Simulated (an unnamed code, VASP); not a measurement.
Two plane-wave programs on GaSb

INCAR

```
SYSTEM = GaSb
  PREC = Accurate
  ENCUT = 600
  EDIFF = 1E-6
  ISMEAR = 0
  SIGMA = 0.1
  LREAL = .False.
  LASPH = .True.
  NELM = 60
  ALGO = Normal
  ISIF = 3
  LWAVE = .False.
  LCHARG = .False.
  GGA = PE
  IBRION = 2
  NSW = 90
  EDIFFG = -0.04
```

Contents of KPOINTS:

```
Automatic mesh
0
Gamma
  6 6 4
  0 0 0
```

The input POSCAR:

```
GaSb
1.0
    3.9480000000      0.0000000000      0.0000000000
   -1.9740000000      3.4190682900      0.0000000000
    0.0000000000      0.0000000000      6.5046838500
Ga Sb
2 2
Direct
    0.0000000000      0.0000000000      0.0000000000
    0.0000000000      0.0000000000      0.5000000000
    0.3333333300      0.6666666700      0.7500000000
    0.6666666700      0.3333333300      0.2500000000
```

Input for the unnamed code:

```yaml
crystal:
  lattice:
    - [3.948, 0.0, 0.0]
    - [-1.974, 3.41906829, 0.0]
    - [0.0, 0.0, 6.50468385]
  atoms:
    - { symbol: Ga, position: [0.0, 0.0, 0.0] }
    - { symbol: Ga, position: [0.0, 0.0, 0.5] }
    - { symbol: Sb, position: [0.33333333, 0.66666667, 0.75] }
    - { symbol: Sb, position: [0.66666667, 0.33333333, 0.25] }
basis:
  ecutwfc: 420
kpoints:
  mp_grid: { grid: [6, 6, 4] }
hamiltonian:
  xc: pbe
scf:
  occupations: { method: gaussian, width: 0.1 }
  lower_state_search: "off"
output:
  forces: true
  stress: true
  eigenvalues: true
relax:
  adjacent_minimum: "off"
  f_tol: 0.04
  max_steps: 70
  cell: { stress_tol: 0.4 }
```

Alike in both runs: task relaxation of cell and atoms; functional PBE; k mesh 6 × 6 × 4; occupations gaussian, width 0.1 eV; no spin polarisation.

```csv
,VASP,unnamed code
version,VASP 6.6.1,unnamed code
potentials or method,"VASP PAW PBE potentials, release 64 (Ga_d, Sb)","scalar-relativistic, plane waves, PAW"
plane-wave cutoff (eV),600,420
valence electrons in the cell,36,56
```

VASP gave:

- gap on the k mesh at the Fermi level, each at its own relaxed structure (eV): none
- relaxed volume (Å³/atom): 24.72
- relaxed length of the cell vector where the two differ most in proportion (Å): 6.816

Question: Which values does the unnamed code return?

Answer: gap on the k mesh at the Fermi level, each at its own relaxed structure (eV): none; relaxed volume (Å³/atom): 24.58; relaxed length of the cell vector where the two differ most in proportion (Å): 7.078.

A gap of «none» marks a metal or a gap that the smearing closes. VASP's potentials hold 36 valence electrons a cell and the unnamed code's 56, so a difference there can come from the potentials and not from the codes.

Neither program's run includes spin-orbit coupling.

Run times:

|  | unnamed code | VASP |
| --- | --- | --- |
| wall time | 22 s | not given |
| run on | 1 thread | 1 core |
| processor | Arm Neoverse V2 | AMD EPYC 9R45 (Zen 5) |
| launch command | `dft run input.yaml --threads 1 --pin off --max-ram 2048MiB --backend cpu --events-out ev --progress --plain --runs-dir out` | `mpirun -np 1 vasp_std > vasp.out` |

Each run was timed once on a shared host, so it is rough. The unnamed code's time covers its whole relaxation, of 6 steps. The unnamed code was a development build. These times show the scale of the cost.
